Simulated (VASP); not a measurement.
Input of a VASP 6.6.1 run:

Contents of INCAR:

```
ALGO     = Normal         # electronic algorithm
EDIFF    = 1E-6           # SCF threshold, eV
ENCUT    = 520            # plane-wave cutoff, eV
GGA      = CA             # functional
GGA_COMPAT= False        
ISIF     = 2              # what is computed and relaxed
ISMEAR   = -1             # smearing method
LASPH    = True           # aspherical terms in the spheres
LCHARG   = False          # write CHGCAR
LREAL    = Auto         
LWAVE    = False          # write WAVECAR
NBANDS   = 95             # bands
NELM     = 120            # most SCF steps
PREC     = Accurate       # precision mode
SIGMA    = 0.01           # smearing width, eV
```

KPOINTS

```
Automatic mesh
0
Gamma
  1 1 1
  0.25 0.25 0.25
```

Contents of POSCAR:

```
B17HN18
1.0
    7.4650312844      0.0000000000      0.0000000000
   -3.7325156422      6.4649067324      0.0000000000
    0.0000000000      0.0000000000      6.4954828762
B N H
17 18 1
Direct
    0.1139811671      0.2233212368      0.2501859363
    0.2181363283      0.1100973822      0.7358733544
    0.1138431900      0.5565453877      0.2524351455
    0.2225195391      0.4434091818      0.7595591706
    0.1137773493      0.8899429576      0.2491390673
    0.2184481740      0.7782766673      0.7545129476
    0.4473380276      0.2235178966      0.2489220191
    0.5510008691      0.1111876287      0.7436093916
    0.4474354516      0.5564681101      0.2517997991
    0.4472677875      0.8899334828      0.2511256234
    0.5577330552      0.7833582592      0.7641285443
    0.7804681448      0.2233459939      0.2501728724
    0.8874087389      0.1174490701      0.7540890379
    0.7802223214      0.5565164288      0.2512417171
    0.8800418864      0.4446217856      0.7538463605
    0.7804636885      0.8898115574      0.2511694251
    0.8852203123      0.7834075010      0.7520254934
    0.1094357225      0.2234510272      0.7491130123
    0.2245368582      0.1125251546      0.2473601849
    0.1086538865      0.5569270445      0.7591610320
    0.2246005330      0.4457766858      0.2534356264
    0.1077555415      0.8889338731      0.7479440170
    0.2246205050      0.7791935598      0.2512672270
    0.4338016263      0.2095874866      0.7157149945
    0.5580134783      0.1124830418      0.2478298787
    0.4400032817      0.5691259952      0.7817073487
    0.5579690900      0.4457635092      0.2517078608
    0.4405379948      0.8890997662      0.7569783987
    0.5580144345      0.7792384552      0.2539820896
    0.7734746106      0.2243983182      0.7518909780
    0.8912830710      0.1125510173      0.2507433717
    0.7877439517      0.5699016399      0.7386883659
    0.8912949517      0.4458690840      0.2509076044
    0.7783189702      0.8972184591      0.7597221245
    0.8912869982      0.7792734910      0.2496800276
    0.5146466501      0.3661189883      0.6933110340
```

Potentials or basis: VASP PAW LDA potentials, release 64 (B, N, H).

Run with:

```console
$ cat potpaw_LDA.64/B/POTCAR potpaw_LDA.64/N/POTCAR potpaw_LDA.64/H/POTCAR > POTCAR
$ mpirun -np 1 vasp_std > vasp.out
```

Q: Predict the band gap on the k mesh.

A: 0.05 eV.

Q: Estimate the pressure.

A: 1.9 GPa.

Q: What does it give for the largest force?

A: 0.615 eV/Å.

Stress tensor (GPa, compression positive):
```
-0.24  0.09  0.00
 0.09  6.31  0.02
 0.00  0.02 -0.31
```

The LDA single point behind this (36 atoms in its input) took 6.2 min of wall time on one MPI rank of Intel Xeon 8481C. The host was shared, so the time is rough.
